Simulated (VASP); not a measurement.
# CuI (F-43m) in VASP: single point with PBE

Aim: the single point of CuI with PBE.

Program: VASP 6.6.1. These are calculated values, not measurements. Logs are shortened: lines on timing, memory, paths and dates and some standing lists are left out, and cuts for length are marked.

## Step 1: The cell of the first run

The structure is cubic, space group F-43m (No. 216). Conventional cell: a = 6.078 Å, b = 6.078 Å, c = 6.078 Å, α = 90.00°, β = 90.00°, γ = 90.00°. Cu (site symmetry -43m) has 4 I at 2.63 Å within 3.5 Å. I (site symmetry -43m) has 4 Cu at 2.63 Å within 3.5 Å.

## Step 2: Single point, PBE, non-collinear spin, zero start, spin-orbit coupling

INCAR reads:

```
SYSTEM = CuI
PREC     = Accurate       ! precision mode
ENCUT    = 600            ! plane-wave cutoff, eV
EDIFF    = 1E-6           ! SCF threshold, eV
ISMEAR   = 0              ! smearing method
SIGMA    = 0.02           ! smearing width, eV
LREAL    = .FALSE.        ! projectors in reciprocal space
LASPH    = .TRUE.         ! aspherical terms in the spheres
NELM     = 200            ! most SCF steps
ALGO     = Normal         ! electronic algorithm
ISIF     = 2              ! what is computed and relaxed
LWAVE    = .FALSE.        ! write WAVECAR
LCHARG   = .FALSE.        ! write CHGCAR
MAGMOM   = 0 0 0 0 0 0    ! initial moments
LORBIT   = 11             ! projections on sites
LSORBIT  = .TRUE.         ! spin-orbit coupling
GGA_COMPAT= .FALSE.      
LORBMOM  = .TRUE.       
LMAXMIX  = 4              ! l up to which the mixer works
GGA      = PE             ! functional
NBANDS   = 30             ! bands
```

KPOINTS reads:

```
Automatic mesh
0
G
  10 10 10
  0 0 0
```

POSCAR reads:

```
CuI
1.0
    0.0000000000      3.0387598556      3.0387598556
    3.0387598556      0.0000000000      3.0387598556
    3.0387598556      3.0387598556      0.0000000000
Cu I
1 1
Direct
    0.0000000000      0.0000000000      0.0000000000
    0.2500000000      0.2500000000      0.2500000000
```

Potentials or basis: VASP PAW PBE potentials, release 64 (Cu, I).

Run with:

```bash
$ cat potpaw_PBE.64/Cu/POTCAR potpaw_PBE.64/I/POTCAR > POTCAR
$ mpirun -np 1 vasp_ncl > vasp.out
```

OUTCAR:

```text
SYSTEM = CuI
   PREC = Accurate
   ENCUT = 600
   EDIFF = 1E-6
   ISMEAR = 0
   LREAL = .FALSE.
   LASPH = .TRUE.
   NELM = 200
   ISIF = 2
   LORBIT = 11
   LSORBIT = .TRUE.
   GGA = PE

 ion  position               nearest neighbor table
   1  0.000  0.000  0.000-   2 2.63   2 2.63   2 2.63   2 2.63
   2  0.250  0.250  0.250-   1 2.63   1 2.63   1 2.63   1 2.63

  LATTYP: Found a face centered cubic cell.
 ALAT       =     6.0775197112

  Lattice vectors:

 A1 = (   0.0000000000,   3.0387598556,   3.0387598556)
 A2 = (   3.0387598556,   0.0000000000,   3.0387598556)
 A3 = (   3.0387598556,   3.0387598556,   0.0000000000)

Analysis of symmetry for initial positions (statically):
=====================================================================
 Subroutine PRICEL returns:
 Original cell was already a primitive cell.

 Routine SETGRP: Setting up the symmetry group for a
 face centered cubic supercell.

 Subroutine GETGRP returns: Found 24 space group operations
 (whereof 24 operations were pure point group operations)
 out of a pool of 48 trial point group operations.

The static configuration has the point symmetry T_d .

Analysis of symmetry for dynamics (positions and initial velocities):
=====================================================================
 Subroutine PRICEL returns:
 Original cell was already a primitive cell.

 Routine SETGRP: Setting up the symmetry group for a
 face centered cubic supercell.

 Subroutine GETGRP returns: Found 24 space group operations
 (whereof 24 operations were pure point group operations)
 out of a pool of 48 trial point group operations.

The dynamic configuration has the point symmetry T_d .

Analysis of structural, dynamic, and magnetic symmetry:
=====================================================================
 Subroutine PRICEL returns:
 Original cell was already a primitive cell.

 Routine SETGRP: Setting up the symmetry group for a
 face centered cubic supercell.

 Subroutine GETGRP returns: Found 24 space group operations
 (whereof 24 operations were pure point group operations)
 out of a pool of 48 trial point group operations.

The overall configuration has the point symmetry T_d .

 Subroutine INISYM returns: Found 24 space group operations
 (whereof 24 operations are pure point group operations),
 and found     1 'primitive' translations

----------------------------------------------------------------------------------------

                                     Primitive cell

  volume of cell :      56.1202

  direct lattice vectors                    reciprocal lattice vectors
     0.000000000  3.038759856  3.038759856    -0.164540807  0.164540807  0.164540807
     3.038759856  0.000000000  3.038759856     0.164540807 -0.164540807  0.164540807
     3.038759856  3.038759856  0.000000000     0.164540807  0.164540807 -0.164540807

  length of vectors
     4.297455401  4.297455401  4.297455401     0.284993038  0.284993038  0.284993038

  position of ions in fractional coordinates (direct lattice)
     0.000000000  0.000000000  0.000000000
     0.250000000  0.250000000  0.250000000

  ion indices of the primitive-cell ions
   primitive index   ion index
                 1           1
                 2           2

----------------------------------------------------------------------------------------

 KPOINTS: Automatic mesh

Automatic generation of k-mesh.
 Grid dimensions read from file:
 generate k-points for:   10   10   10

 Generating k-lattice:

  Cartesian coordinates                     Fractional coordinates (reciprocal lattice)
    -0.016454081  0.016454081  0.016454081     0.100000000  0.000000000  0.000000000
     0.016454081 -0.016454081  0.016454081     0.000000000  0.100000000  0.000000000
     0.016454081  0.016454081 -0.016454081     0.000000000  0.000000000  0.100000000

  Length of vectors
     0.028499304  0.028499304  0.028499304

  Shift w.r.t. Gamma in fractional coordinates (k-lattice)
     0.000000000  0.000000000  0.000000000

 Subroutine IBZKPT returns following result:
 ===========================================

 Found     73 irreducible k-points:

 Following reciprocal coordinates:
            Coordinates               Weight
  0.000000  0.000000  0.000000      1.000000
[... 57 lines left out ...]
   ISMEAR =     0;   SIGMA  =   0.02  broadening in eV -4-tet -1-fermi 0-gaus
   EFERMI_NEDOS =   21; number of points for ismear=-14 and -15
   IALGO  =     38    algorithm
   IMIX   =      4    mixing-type and parameters
     AMIX     =   0.40;   BMIX     =  1.00
     AMIX_MAG =   1.60;   BMIX_MAG =  1.00
  volume/ion in A,a.u.               =      28.06       189.36
  Fermi-wavevector in a.u.,A,eV,Ry     =   1.120622  2.117669 17.086121  1.255794
  Thomas-Fermi vector in A             =   2.257270
   LORBIT       =     11    0 simple, 1 ext, 2 COOP (PROOUT), +10 PAW based schemes
   GGA     = PE    functional components
   LHFCALC =     F    Hartree Fock is set to
   AEXX    =    0.0000 exact exchange contribution
   IVDW    =     0    specifies the selected vdW correction
   LEPSILON=     F    determine dielectric tensor
   LRPA    =     F    only Hartree local field effects (RPA)
 Gauss-broadening in eV      SIGMA  =   0.02
  energy-cutoff  :      600.00
  volume of cell :       56.12
 maximum number of plane-waves:      3790
 NGX is ok and might be reduce to    36

 number of electron      18.0000008 magnetization      -0.0000000      0.0000000      0.0000000

 number of electron      18.0000008 magnetization       0.0000000     -0.0000000     -0.0000000

 number of electron      18.0000008 magnetization      -0.0000000     -0.0000000     -0.0000000

 number of electron      18.0000008 magnetization       0.0000000      0.0000000      0.0000000

 Free energy of the ion-electron system (eV)
  ---------------------------------------------------
  ext. energy  EPLUGINS =         0.00000000
  ---------------------------------------------------
  free energy    TOTEN  =        -5.69347218 eV

  energy without entropy =       -5.69347218  energy(sigma->0) =       -5.69347218

 E-fermi :   4.6058     XC(G=0):  -8.9058

 val. band max:        4.5078805747   @ k =   0.0000   0.0000   0.0000
 cond. band min:       5.4772584426   @ k =   0.0000   0.0000   0.0000
 fundamental gap:      0.9693778679
 Fermi energy:         4.6057757977

 k-point     1 :       0.0000    0.0000    0.0000
  band No.  band energies     occupation
      1      -9.6120      1.00000
      2      -9.6120      1.00000
      3       0.3370      1.00000
      4       0.3370      1.00000
      5       0.8967      1.00000
      6       0.8967      1.00000
[... 781 lines left out ...]
     29      13.4068      0.00000
     30      13.4281      0.00000

 [... further k-points ...]

------------------------ aborting loop because EDIFF is reached ----------------------------------------

  FORCE on cell =-STRESS in cart. coord.  units (eV):
  Direction    XX          YY          ZZ          XY          YZ          ZX
  --------------------------------------------------------------------------------------
  -------------------------------------------------------------------------------------
  Total        0.1525996      0.1525996      0.1525996      0.0000000     -0.0000000     -0.0000000
  in kB        4.3565709      4.3565709      4.3565709      0.0000000     -0.0000000     -0.0000000
  external PRESSURE =       4.3565709 kB  Pullay stress =       0.0000000 kB

 VOLUME and BASIS-vectors are now :
 -----------------------------------------------------------------------------
  energy-cutoff  :      600.00
  volume of cell :       56.12
      direct lattice vectors                 reciprocal lattice vectors
     0.000000000  3.038759856  3.038759856    -0.164540807  0.164540807  0.164540807
     3.038759856  0.000000000  3.038759856     0.164540807 -0.164540807  0.164540807
     3.038759856  3.038759856  0.000000000     0.164540807  0.164540807 -0.164540807

 POSITION                                       TOTAL-FORCE (eV/Angst)
 -----------------------------------------------------------------------------------
      0.00000      0.00000      0.00000         0.000000      0.000000     -0.000000
      1.51938      1.51938      1.51938        -0.000000     -0.000000      0.000000
 -----------------------------------------------------------------------------------
    total drift:                               -0.000000     -0.000000     -0.000000

  FREE ENERGIE OF THE ION-ELECTRON SYSTEM (eV)
  ---------------------------------------------------
  free  energy   TOTEN  =        -5.6934721777 eV

  energy  without entropy=       -5.6934721777  energy(sigma->0) =       -5.69347218

 orbital moment (x)

 # of ion     p       d       tot
 ----------------------------------------
  1         0.000  -0.000  -0.000
  2        -0.000  -0.000  -0.000
 ----------------------------------------
           -0.000  -0.000  -0.000

 orbital moment (y)

 # of ion     p       d       tot
 ----------------------------------------
  1        -0.000   0.000   0.000
  2        -0.000   0.000  -0.000
 ----------------------------------------
           -0.000   0.000  -0.000

 orbital moment (z)

 # of ion     p       d       tot
 ----------------------------------------
  1         0.000   0.000   0.000
  2         0.000   0.000   0.000
 ----------------------------------------
            0.000   0.000   0.000

 Spin-Orbit-Coupling matrix elements

 Ion:    1  E_soc:     -0.0099872
 l=   1
     0.0000000    -0.0003756    -0.0003756
    -0.0003756     0.0000000    -0.0003756
    -0.0003756    -0.0003756     0.0000000
 l=   2
     0.0000000    -0.0002558     0.0000000    -0.0002558    -0.0010332
    -0.0002558     0.0000000    -0.0007749    -0.0002558    -0.0002583
     0.0000000    -0.0007749     0.0000000    -0.0007749     0.0000000
    -0.0002558    -0.0002558    -0.0007749     0.0000000    -0.0002583
    -0.0010332    -0.0002583     0.0000000    -0.0002583     0.0000000
 l=   3
     0.0000000     0.0000000     0.0000000     0.0000000     0.0000000     0.0000000     0.0000000
     0.0000000     0.0000000     0.0000000     0.0000000     0.0000000     0.0000000     0.0000000
     0.0000000     0.0000000     0.0000000     0.0000000     0.0000000     0.0000000     0.0000000
     0.0000000     0.0000000     0.0000000     0.0000000     0.0000000     0.0000000     0.0000000
     0.0000000     0.0000000     0.0000000     0.0000000     0.0000000     0.0000000     0.0000000
     0.0000000     0.0000000     0.0000000     0.0000000     0.0000000     0.0000000     0.0000000
     0.0000000     0.0000000     0.0000000     0.0000000     0.0000000     0.0000000     0.0000000

 Ion:    2  E_soc:     -0.2540161
 l=   1
     0.0000000    -0.0421941    -0.0421941
    -0.0421941     0.0000000    -0.0421941
    -0.0421941    -0.0421941     0.0000000
 l=   2
     0.0000000    -0.0000483     0.0000000    -0.0000483    -0.0000935
    -0.0000483     0.0000000    -0.0000702    -0.0000483    -0.0000234
     0.0000000    -0.0000702     0.0000000    -0.0000702     0.0000000
    -0.0000483    -0.0000483    -0.0000702     0.0000000    -0.0000234
    -0.0000935    -0.0000234     0.0000000    -0.0000234     0.0000000
 l=   3
     0.0000000     0.0000000     0.0000000     0.0000000     0.0000000     0.0000000     0.0000000
     0.0000000     0.0000000     0.0000000     0.0000000     0.0000000     0.0000000     0.0000000
     0.0000000     0.0000000     0.0000000     0.0000000     0.0000000     0.0000000     0.0000000
     0.0000000     0.0000000     0.0000000     0.0000000     0.0000000     0.0000000     0.0000000
     0.0000000     0.0000000     0.0000000     0.0000000     0.0000000     0.0000000     0.0000000
     0.0000000     0.0000000     0.0000000     0.0000000     0.0000000     0.0000000     0.0000000
     0.0000000     0.0000000     0.0000000     0.0000000     0.0000000     0.0000000     0.0000000

 total charge

# of ion       s       p       d       tot
------------------------------------------
    1        0.326   0.256   9.334   9.916
    2        1.493   2.758   0.052   4.304
--------------------------------------------------
tot          1.819   3.014   9.386  14.220

 magnetization (x)

# of ion       s       p       d       tot
------------------------------------------
    1        0.000   0.000   0.000   0.000
    2       -0.000   0.000  -0.000  -0.000
--------------------------------------------------
tot          0.000   0.000  -0.000   0.000

 magnetization (y)

# of ion       s       p       d       tot
------------------------------------------
    1       -0.000   0.000   0.000  -0.000
    2       -0.000   0.000   0.000  -0.000
--------------------------------------------------
tot         -0.000   0.000   0.000  -0.000

 magnetization (z)

# of ion       s       p       d       tot
------------------------------------------
    1        0.000   0.000   0.000   0.000
    2       -0.000   0.000  -0.000   0.000
--------------------------------------------------
tot          0.000   0.000   0.000   0.000
```

It took 6.1 min on 1 thread of Intel Xeon 8481C, shared host; peak memory 0.52 GiB.

What came out:

```yaml
Free_energy: -5.6935 eV
Pressure: 0.4 GPa
Net_moment: 0.00 μB per cell
Valence_electrons_inside_the_program's_atomic_spheres: Cu 9.92; I 4.30
```

Moments on the atoms (μB; x, y, z):
```
Cu  0.00 0.00 0.00
I   0.00 0.00 0.00
```
